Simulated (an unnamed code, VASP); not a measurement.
# Mg2Te3O in VASP and in the unnamed code

```
Mg Te O
1.0
     6.07491    0.00000    0.00000
    -3.03746    5.26103    0.00000
     0.00000    0.00000    4.26683
Mg Te O
2 3 1
Cartesian
  3.0375 1.7537 4.1095
  0.0000 3.5074 4.1095
  1.5187 2.6305 1.9607
  3.0375 0.0000 1.9607
  -1.5187 2.6305 1.9607
  0.0000 0.0000 3.7924
```

Change from the starting cell: species swapped into the ErCo3Ge2 type (P6mm, No. 183).

Alike in both runs: task relaxation of cell and atoms; functional PBE; k mesh 3 × 3 × 4; occupations gaussian, width 0.1 eV; no spin polarisation.

|  | VASP | unnamed code |
| --- | --- | --- |
| version | VASP 6.6.1 | unnamed code |
| potentials or method | VASP PAW PBE potentials, release 64 (Mg, Te, O), cutoff 600 eV | scalar-relativistic, plane waves, PAW |
| valence electrons in the cell | 28 | 74 |

```tsv
	VASP	unnamed code	unnamed code less VASP
gap on the k mesh at the Fermi level, each at its own relaxed structure (eV)	none	none	-
relaxed volume (Å³/atom)	29.01	29.17	+0.162
relaxed cell length with the largest relative difference (Å)	6.838	6.862	+0.0239
```

A gap of «none» marks a metal or a gap that the smearing closes. VASP's potentials hold 28 valence electrons a cell and the unnamed code's 74, so a difference there can come from the potentials and not from the codes.

The k mesh is coarse, so the values compare programs but aren't converged. Spin-orbit coupling is off throughout. Noted on VASP's run: the volume moved by over 15 %.

How long it took:

- unnamed code: 150 s of wall time on 1 thread of an AMD EPYC (Zen 3), started by `dft run input.yaml --threads 1 --pin off --max-ram 2560MiB --backend cpu --events-out ev --progress --plain --runs-dir out`.

Each run was timed once on a shared host, so it is rough. The unnamed code's time covers its whole relaxation, of 13 steps. The unnamed code was a development build. These times show the scale of the cost.
